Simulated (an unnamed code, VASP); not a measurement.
# Ni: VASP beside the unnamed code

```xyz
5
Lattice="2.4483 0.0000 0.0000 -1.2242 2.1203 0.0000 0.0000 0.0000 23.9961" Properties=species:S:1:pos:R:3 pbc="T T T"
Ni    0.6121    0.3534    8.0262
Ni    0.6121    1.7669    9.9985
Ni    1.8362    1.0601   11.9981
Ni    0.6121    0.3534   13.9976
Ni    0.6121    1.7669   15.9699
```

Alike in both runs: functional PBEsol; k mesh 15 × 15 × 1; occupations fermi-dirac, width 0.05 eV; collinear spin.

The unnamed code relaxed the structure, and its values are those at the end. VASP's run is a single point on that final structure, the one shown.

|  | VASP | unnamed code |
| --- | --- | --- |
| version | VASP 6.6.1 | unnamed code |
| potentials or method | VASP PAW PBE potentials, release 64 (Ni) | PAW with the unnamed code's default frozen-core files, scalar-relativistic |
| plane-wave cutoff (eV) | 520 | 420 |
| valence electrons in the cell | 50 | 90 |

VASP gave:

| Quantity | Value |
| --- | --- |
| net moment per atom (μB) | 0.66 |
| size of the moment on the site where the two differ most (μB) | 0.65 |

Problem. What did the unnamed code give for the same quantities?

Solution. net moment per atom (μB): 0.67; size of the moment on the site where the two differ most (μB): 0.69.

VASP's potentials were made for PBE, not for PBEsol. Site moments also hang on the region over which each program counts them. VASP's potentials hold 50 valence electrons a cell and the unnamed code's 90, so a difference there can come from the potentials and not from the codes. The unnamed code's warnings: stress scf threshold loose.

Cost of the runs:

- unnamed code: 77 s of wall time on 3 threads of an Arm Neoverse V2, started by `dft run input.yaml --threads 3 --pin off --max-ram 9216MiB --backend cpu --events-out ev --progress --plain --runs-dir out`.

Each time is that of a single run on a host shared with other jobs, which can slow it. The unnamed code's time covers its whole relaxation, of 4 steps. The unnamed code was a development build. These times show the scale of the cost.
